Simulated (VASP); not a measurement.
A run of VASP 6.6.1 is set up as follows.

INCAR

```
SYSTEM = KCo2As2
  PREC = Accurate
  ENCUT = 520
  EDIFF = 1E-7
  ISMEAR = 0
  SIGMA = 0.1
  LREAL = .FALSE.
  LASPH = .TRUE.
  NELM = 100
  ALGO = Fast
  ISIF = 2
  LWAVE = .FALSE.
  LCHARG = .TRUE.
  GGA = PS
  LELF = .TRUE.
  LVHAR = .TRUE.
  NBANDS = 26
```

File KPOINTS:

```
Automatic mesh
0
G
  14 14 14
  0 0 0
```

File POSCAR:

```
KCo2As2
1.0
   -1.8781072789      1.8781072789      6.9898633090
    1.8781072789     -1.8781072789      6.9898633090
    1.8781072789      1.8781072789     -6.9898633090
K Co As
1 2 2
Direct
    0.0000000000      0.0000000000      0.0000000000
    0.7500000000      0.2500000000      0.5000000000
    0.2500000000      0.7500000000      0.5000000000
    0.3440785596      0.3440785596      0.0000000000
    0.6559214404      0.6559214404      0.0000000000
```

Potentials or basis: VASP PAW PBE potentials, release 64 (K_sv, Co, As).

Launch:

```console
$ cat potpaw_PBE.64/K_sv/POTCAR potpaw_PBE.64/Co/POTCAR potpaw_PBE.64/As/POTCAR > POTCAR
$ mpirun -np 1 vasp_std > vasp.out
```

(1) Estimate the largest force.

(2) What does it give for the pressure?

Answers

(1) 0.022 eV/Å.

(2) -2.2 GPa.

Caveat: the PAW data sets were made with another functional, which shifts forces and pressure a little; the run has no spin polarisation.

Cost: the PBEsol single point behind this (5 atoms in its input) needed 38 min on one MPI rank of AMD EPYC 9R45 (Zen 5). The host was shared with other jobs.
